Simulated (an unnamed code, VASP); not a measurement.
Two plane-wave programs on CdS

File INCAR:

```
SYSTEM = CdS
  ALGO = Normal
  EDIFF = 1E-7
  ENCUT = 520
  GGA = PE
  ISIF = 2
  ISMEAR = -1
  LASPH = .TRUE.
  LCHARG = .FALSE.
  LREAL = .FALSE.
  LWAVE = .FALSE.
  NBANDS = 26
  NELM = 80
  PREC = Accurate
  SIGMA = 0.02
```

KPOINTS

```
k-points
0
G
  12 12 4
  0 0 0
```

POSCAR

```
CdS
1.0
    4.2416464008      0.0000000000      0.0000000000
   -2.1208232004      3.6066505026      0.0000000000
    0.0000000000      0.0000000000      6.7660104931
Cd S
2 2
Direct
    0.3331974106      0.6663948212     -0.0020257160
    0.6668025894      0.3336051788      0.4979742840
    0.3306982450      0.6613964900      0.3770257160
    0.6693017550      0.3386035100      0.8770257160
```

Input for the unnamed code:

```yaml
crystal:
  lattice:
    - [4.2416464008, 0.0, 0.0]
    - [-2.1208232004, 3.6066505026, 0.0]
    - [0.0, 0.0, 6.7660104931]
  atoms:
    - { symbol: Cd, position: [0.3331974106, 0.6663948212, -0.002025716] }
    - { symbol: Cd, position: [0.6668025894, 0.3336051788, 0.497974284] }
    - { symbol: S, position: [0.330698245, 0.66139649, 0.377025716] }
    - { symbol: S, position: [0.669301755, 0.33860351, 0.877025716] }
kpoints:
  mp_grid: { grid: [12, 12, 4] }
  band_path:
    path:
      - [0.0, 0.0, 0.0]
      - [0.5, 0.0, 0.0]
      - [0.3333333333, 0.3333333333, 0.0]
      - [0.0, 0.0, 0.5]
      - [0.5, 0.0, 0.5]
      - [0.3333333333, 0.3333333333, 0.5]
    npoints: 1
hamiltonian:
  xc: pbe
scf:
  occupations: { method: fermi_dirac, width: 0.02 }
  n_extra_bands: 5
output:
  forces: true
  stress: true
  eigenvalues: true
```

Change from the starting cell: uniaxial_x strain +1.9%.

Alike in both runs: task single point; functional PBE; k mesh 12 × 12 × 4; occupations fermi-dirac, width 0.02 eV; no spin polarisation.

|  | VASP | unnamed code |
| --- | --- | --- |
| version | VASP 6.6.1 | unnamed code |
| potentials or method | VASP PAW PBE potentials, release 64 (Cd, S) | plane waves, PAW |
| plane-wave cutoff (eV) | 520 | 420 |
| valence electrons in the cell | 36 | 52 |

The unnamed code gave:

| Quantity | Value |
| --- | --- |
| gap on the k mesh at the Fermi level (eV) | 1.11 |
| pressure (GPa) | 0.3 |
| traceless stress, the component that is largest in VASP (GPa) | -0.46 |

Q: Which values does VASP return?

A: gap on the k mesh at the Fermi level (eV): 1.12; pressure (GPa): 0.6; traceless stress, the component that is largest in VASP (GPa): -0.46.

The functional is the same, so the differences come from potentials, cutoffs and numerics. VASP's potentials hold 36 valence electrons a cell and the unnamed code's 52, so a difference there can come from the potentials and not from the codes.
